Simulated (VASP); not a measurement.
# WCl2F2 (I4/mmm) in VASP: single point with PBE

Aim: the single point of WCl2F2 with PBE.

All numbers are computed with VASP 6.6.1; they aren't measurements. Logs are shortened: lines on timing, memory, paths and dates and some standing lists are left out, and cuts for length are marked.

## 1. The cell of the first run

Symmetry: I4/mmm, No. 139, tetragonal system. Conventional cell: a = 4.305 Å, b = 4.305 Å, c = 10.001 Å, α = 90.00°, β = 90.00°, γ = 90.00°. W (site symmetry 4/mmm) has 10 F at 3.24 to 3.90 Å and 8 Cl at 3.30 Å and 4 W at 4.31 Å within 4.4 Å. Within 3.4 Å of Cl (site symmetry -4m2) lie 4 F at 2.57 Å and 4 Cl at 3.04 Å and 4 W at 3.30 Å. F (site symmetry 4mm) has 1 F at 2.20 Å and 4 Cl at 2.57 Å within 2.9 Å.

The cell was generated, and may not be a known phase.

## 2. Single point, PBE

Contents of INCAR:

```
SYSTEM = WCl2F2
  PREC = Accurate
  ENCUT = 600
  EDIFF = 1E-6
  ISMEAR = 0
  SIGMA = 0.1
  LREAL = .False.
  LASPH = .True.
  NELM = 120
  ALGO = Normal
  ISIF = 2
  LWAVE = .False.
  LCHARG = .True.
  GGA = PE
  LELF = .True.
  LVHAR = .True.
  NBANDS = 29
  GGA_COMPAT = .False.
```

Contents of KPOINTS:

```
regular mesh
0
Gamma
  6 6 6
  0 0 0
```

Contents of POSCAR:

```
WCl2F2
1.0
   -2.1525049200      2.1525049200      5.0004188400
    2.1525049200     -2.1525049200      5.0004188400
    2.1525049200      2.1525049200     -5.0004188400
W Cl F
1 2 2
Direct
    0.0000000000      0.0000000000      0.0000000000
    0.7500000000      0.2500000000      0.5000000000
    0.2500000000      0.7500000000      0.5000000000
    0.3899999900      0.3899999900      0.0000000000
    0.6100000100      0.6100000100      0.0000000000
```

Potentials or basis: VASP PAW PBE potentials, release 64 (W_sv, Cl, F).

Launch:

```sh
> cat potpaw_PBE.64/W_sv/POTCAR potpaw_PBE.64/Cl/POTCAR potpaw_PBE.64/F/POTCAR > POTCAR
> mpirun -np 1 vasp_std > vasp.out
```

OUTCAR:

```text
SYSTEM = WCl2F2
   PREC = Accurate
   ENCUT = 600
   EDIFF = 1E-6
   ISMEAR = 0
   LREAL = .False.
   LASPH = .True.
   NELM = 120
   ISIF = 2
   GGA = PE

 ion  position               nearest neighbor table
   1  0.000  0.000  0.000-
   2  0.750  0.250  0.500-
   3  0.250  0.750  0.500-
   4  0.390  0.390  0.000-
   5  0.610  0.610  0.000-

  LATTYP: Found a body centered tetragonal cell.
 ALAT       =     4.3050098400
 C/A-ratio  =     2.3230696448

  Lattice vectors:

 A1 = (  -2.1525049200,   2.1525049200,   5.0004188400)
 A2 = (   2.1525049200,  -2.1525049200,   5.0004188400)
 A3 = (   2.1525049200,   2.1525049200,  -5.0004188400)

Analysis of symmetry for initial positions (statically):
=====================================================================
 Subroutine PRICEL returns:
 Original cell was already a primitive cell.

 Routine SETGRP: Setting up the symmetry group for a
 body centered tetragonal supercell.

 Subroutine GETGRP returns: Found 16 space group operations
 (whereof 16 operations were pure point group operations)
 out of a pool of 16 trial point group operations.

The static configuration has the point symmetry D_4h.

Analysis of symmetry for dynamics (positions and initial velocities):
=====================================================================
 Subroutine PRICEL returns:
 Original cell was already a primitive cell.

 Routine SETGRP: Setting up the symmetry group for a
 body centered tetragonal supercell.

 Subroutine GETGRP returns: Found 16 space group operations
 (whereof 16 operations were pure point group operations)
 out of a pool of 16 trial point group operations.

The dynamic configuration has the point symmetry D_4h.

 Subroutine INISYM returns: Found 16 space group operations
 (whereof 16 operations are pure point group operations),
 and found     1 'primitive' translations

----------------------------------------------------------------------------------------

                                     Primitive cell

  volume of cell :      92.6733

  direct lattice vectors                    reciprocal lattice vectors
    -2.152504920  2.152504920  5.000418840     0.000000000  0.232287506  0.099991624
     2.152504920 -2.152504920  5.000418840     0.232287506  0.000000000  0.099991624
     2.152504920  2.152504920 -5.000418840     0.232287506  0.232287506  0.000000000

  length of vectors
     5.854121919  5.854121919  5.854121919     0.252894860  0.252894860  0.328504142

  position of ions in fractional coordinates (direct lattice)
     0.000000000  0.000000000  0.000000000
     0.750000000  0.250000000  0.500000000
     0.250000000  0.750000000  0.500000000
     0.389999990  0.389999990  0.000000000
     0.610000010  0.610000010  0.000000000

  ion indices of the primitive-cell ions
   primitive index   ion index
                 1           1
                 2           2
                 3           3
                 4           4
                 5           5

----------------------------------------------------------------------------------------

 KPOINTS: regular mesh

Automatic generation of k-mesh.
 Grid dimensions read from file:
 generate k-points for:    6    6    6

 Generating k-lattice:

  Cartesian coordinates                     Fractional coordinates (reciprocal lattice)
     0.000000000  0.038714584  0.016665271     0.166666667 -0.000000000  0.000000000
     0.038714584  0.000000000  0.016665271    -0.000000000  0.166666667  0.000000000
     0.038714584  0.038714584  0.000000000     0.000000000  0.000000000  0.166666667

  Length of vectors
     0.042149143  0.042149143  0.054750690

  Shift w.r.t. Gamma in fractional coordinates (k-lattice)
     0.000000000  0.000000000  0.000000000

 Subroutine IBZKPT returns following result:
 ===========================================

 Found     30 irreducible k-points:

 Following reciprocal coordinates:
            Coordinates               Weight
  0.000000  0.000000  0.000000      1.000000
  0.166667  0.000000  0.000000      8.000000
  0.333333 -0.000000  0.000000      8.000000
  0.500000  0.000000 -0.000000      4.000000
  0.166667  0.166667  0.000000      8.000000
  0.333333  0.166667  0.000000     16.000000
[... 16 lines left out ...]
 -0.333333 -0.333333  0.166667      8.000000
 -0.166667 -0.333333  0.166667      8.000000
 [... further k-points ...]
   k-points           NKPTS =     30   k-points in BZ     NKDIM =     30   number of bands    NBANDS=     29
   number of dos      NEDOS =    301   number of ions     NIONS =      5
   total plane-waves  NPLWV = 110592
   dimension x,y,z NGX =    48 NGY =   48 NGZ =   48
   dimension x,y,z NGXF=    96 NGYF=   96 NGZF=   96
   ions per type =               1   2   2
   NGX,Y,Z   is equivalent  to a cutoff of  13.63, 13.63, 13.63 a.u.
   NGXF,Y,Z  is equivalent  to a cutoff of  27.26, 27.26, 27.26 a.u.
 SYSTEM =  WCl2F2
   PREC   = accura    normal or accurate (medium, high low for compatibility)
   ISTART =      0    job   : 0-new  1-cont  2-samecut
   ICHARG =      2    charge: 1-file 2-atom 10-const
   ISPIN  =      1    spin polarized calculation?
   LNONCOLLINEAR =      F non collinear calculations
   LSORBIT =      F    spin-orbit coupling
   LASPH  =      T    aspherical Exc in radial PAW
   ENCUT  =  600.0 eV  44.10 Ry    6.64 a.u.  11.69 11.69 11.69*2*pi/ulx,y,z
   NELM   =    120;   NELMIN=  2; NELMDL= -5     # of ELM steps
   EDIFF  = 0.1E-05   stopping-criterion for ELM
   LREAL  =      F    real-space projection
   EDIFFG = 0.1E-04   stopping-criterion for IOM
   NSW    =      0    number of steps for IOM
   IBRION =     -1    ionic relax: 0-MD 1-quasi-New 2-CG
   NFREE  =      0    steps in history (QN), initial steepest desc. (CG)
   ISIF   =      2    stress and relaxation
   ISYM   =      2    0-nonsym 1-usesym 2-fastsym
   POTIM  = 0.5000    time-step for ionic-motion
   TEBEG  =    0.0;   TEEND  =   0.0 temperature during run
   PSTRESS=    0.0 pullay stress
   NELECT =      42.0000    total number of electrons
   NUPDOWN=      -1.0000    fix difference up-down
   EMIN   =  10.00;   EMAX   =-10.00  energy-range for DOS
   EFERMI =   0.00;   METHOD = LEGACY
   ISMEAR =     0;   SIGMA  =   0.10  broadening in eV -4-tet -1-fermi 0-gaus
   EFERMI_NEDOS =   21; number of points for ismear=-14 and -15
   IALGO  =     38    algorithm
   IMIX   =      4    mixing-type and parameters
     AMIX     =   0.40;   BMIX     =  1.00
     AMIX_MAG =   1.60;   BMIX_MAG =  1.00
  volume/ion in A,a.u.               =      18.53       125.08
  Fermi-wavevector in a.u.,A,eV,Ry     =   1.257495  2.376322 21.514817  1.581294
  Thomas-Fermi vector in A             =   2.391151
   LORBIT       =      0    0 simple, 1 ext, 2 COOP (PROOUT), +10 PAW based schemes
   GGA     = PE    functional components
   LHFCALC =     F    Hartree Fock is set to
   AEXX    =    0.0000 exact exchange contribution
   IVDW    =     0    specifies the selected vdW correction
   LEPSILON=     F    determine dielectric tensor
   LRPA    =     F    only Hartree local field effects (RPA)
 non-spin polarized calculation
 Gauss-broadening in eV      SIGMA  =   0.10
  energy-cutoff  :      600.00
  volume of cell :       92.67
 maximum number of plane-waves:      3140
   NGX = 23   NGY = 23   NGZ = 23

 number of electron      41.9999993 magnetization

 Free energy of the ion-electron system (eV)
  ---------------------------------------------------
  ext. energy  EPLUGINS =         0.00000000
  ---------------------------------------------------
  free energy    TOTEN  =       -14.00470466 eV

  energy without entropy =      -13.97423545  energy(sigma->0) =      -13.98947005

 E-fermi :   2.3336     XC(G=0):  -9.8527

 val. band max:        2.3230926787   @ k =   0.5000   0.5000   0.1667
 cond. band min:       2.3342795693   @ k =   0.3333   0.3333   0.1667
 fundamental gap:      0.0111868906
 Fermi energy:         2.3335584247

 k-point     1 :       0.0000    0.0000    0.0000
  band No.  band energies     occupation
      1     -73.2868      2.00000
      2     -37.3316      2.00000
      3     -37.3026      2.00000
      4     -37.3026      2.00000
      5     -18.7110      2.00000
      6     -18.0401      2.00000
[... 21 lines left out ...]
     28      10.3610      0.00000
     29      10.3610      0.00000

 k-point     2 :       0.1667    0.0000    0.0000
  band No.  band energies     occupation
      1     -73.2868      2.00000
      2     -37.3315      2.00000
      3     -37.3034      2.00000
      4     -37.3025      2.00000
      5     -18.6938      2.00000
      6     -18.0465      2.00000
[... 21 lines left out ...]
     28       9.6777      0.00000
     29      10.4018      0.00000

 k-point     3 :       0.3333   -0.0000    0.0000
  band No.  band energies     occupation
      1     -73.2868      2.00000
      2     -37.3314      2.00000
      3     -37.3051      2.00000
      4     -37.3024      2.00000
      5     -18.6582      2.00000
      6     -18.0603      2.00000
[... 21 lines left out ...]
     28       9.5769      0.00000
     29      10.5647      0.00000

 k-point     4 :       0.5000    0.0000   -0.0000
  band No.  band energies     occupation
      1     -73.2868      2.00000
      2     -37.3314      2.00000
      3     -37.3060      2.00000
      4     -37.3023      2.00000
      5     -18.6397      2.00000
      6     -18.0678      2.00000
[... 21 lines left out ...]
     28       9.5618      0.00000
     29      10.6799      0.00000

 k-point     5 :       0.1667    0.1667    0.0000
  band No.  band energies     occupation
      1     -73.2868      2.00000
      2     -37.3315      2.00000
      3     -37.3034      2.00000
      4     -37.3033      2.00000
      5     -18.6720      2.00000
      6     -18.0592      2.00000
[... 21 lines left out ...]
     28       9.6153      0.00000
     29      10.0246      0.00000
[... 510 lines left out ...]
     28       9.3545      0.00000
     29      10.1325      0.00000

 k-point    22 :      -0.1667    0.5000    0.1667
  band No.  band energies     occupation
      1     -73.2868      2.00000
      2     -37.3314      2.00000
      3     -37.3051      2.00000
      4     -37.3024      2.00000
      5     -18.6368      2.00000
      6     -18.0865      2.00000
[... 21 lines left out ...]
     28       9.4833      0.00000
     29      10.8378      0.00000

 k-point    23 :      -0.3333   -0.3333    0.1667
  band No.  band energies     occupation
      1     -73.2868      2.00000
      2     -37.3315      2.00000
      3     -37.3034      2.00000
      4     -37.3034      2.00000
      5     -18.6399      2.00000
      6     -18.0984      2.00000
[... 21 lines left out ...]
     28       9.8486      0.00000
     29      10.0734      0.00000

 k-point    24 :      -0.1667   -0.3333    0.1667
  band No.  band energies     occupation
      1     -73.2868      2.00000
      2     -37.3316      2.00000
      3     -37.3034      2.00000
      4     -37.3025      2.00000
      5     -18.6636      2.00000
      6     -18.0838      2.00000
[... 21 lines left out ...]
     28       9.8998      0.00000
     29      10.7399      0.00000

 [... further k-points ...]
[... 5 lines left out ...]
  --------------------------------------------------------------------------------------
  -------------------------------------------------------------------------------------
  Total       -4.8364242     -4.8364242     -9.2572134      0.0000000      0.0000000      0.0000000
  in kB      -83.6142472    -83.6142472   -160.0428143      0.0000000      0.0000000      0.0000000
  external PRESSURE =    -109.0904362 kB  Pullay stress =       0.0000000 kB

 VOLUME and BASIS-vectors are now :
 -----------------------------------------------------------------------------
  energy-cutoff  :      600.00
  volume of cell :       92.67
      direct lattice vectors                 reciprocal lattice vectors
    -2.152504920  2.152504920  5.000418840     0.000000000  0.232287506  0.099991624
     2.152504920 -2.152504920  5.000418840     0.232287506  0.000000000  0.099991624
     2.152504920  2.152504920 -5.000418840     0.232287506  0.232287506  0.000000000

 POSITION                                       TOTAL-FORCE (eV/Angst)
 -----------------------------------------------------------------------------------
      0.00000      0.00000      0.00000        -0.000000     -0.000000     -0.000000
      0.00000      2.15250      2.50021        -0.000000     -0.000000     -0.000000
      2.15250      0.00000      2.50021        -0.000000     -0.000000     -0.000000
      0.00000      0.00000      3.90033        -0.000000     -0.000000      0.266690
      0.00000      0.00000      6.10051         0.000000      0.000000     -0.266690
 -----------------------------------------------------------------------------------
    total drift:                                0.000000     -0.000000      0.000000

  FREE ENERGIE OF THE ION-ELECTRON SYSTEM (eV)
  ---------------------------------------------------
  free  energy   TOTEN  =       -14.0047046595 eV

  energy  without entropy=      -13.9742354502  energy(sigma->0) =      -13.98947005
```

Run time: 3.7 min. Hardware: 1 thread of Intel Xeon (Emerald Rapids), shared host; peak memory 0.38 GiB.

Results:

```yaml
Free_energy: -14.0047 eV
Pressure: -10.9 GPa
Largest_force: 0.267 eV/Å
Band_gap_on_the_k_mesh: zero (bands 21 and 22 overlap by 0.60 eV)
```

Forces in eV/Å, atoms in the order of the input:
```
W    0.000  0.000  0.000
Cl   0.000  0.000  0.000
Cl   0.000  0.000  0.000
F    0.000  0.000  0.267
F    0.000  0.000 -0.267
```

Stress tensor (GPa, compression positive):
```
 -8.36   0.00   0.00
  0.00  -8.36   0.00
  0.00   0.00 -16.00
```

Caveat: the stress differs along the axes, from -16 to -8 GPa; spin-orbit coupling is left out, which moves the levels of the heavy elements.
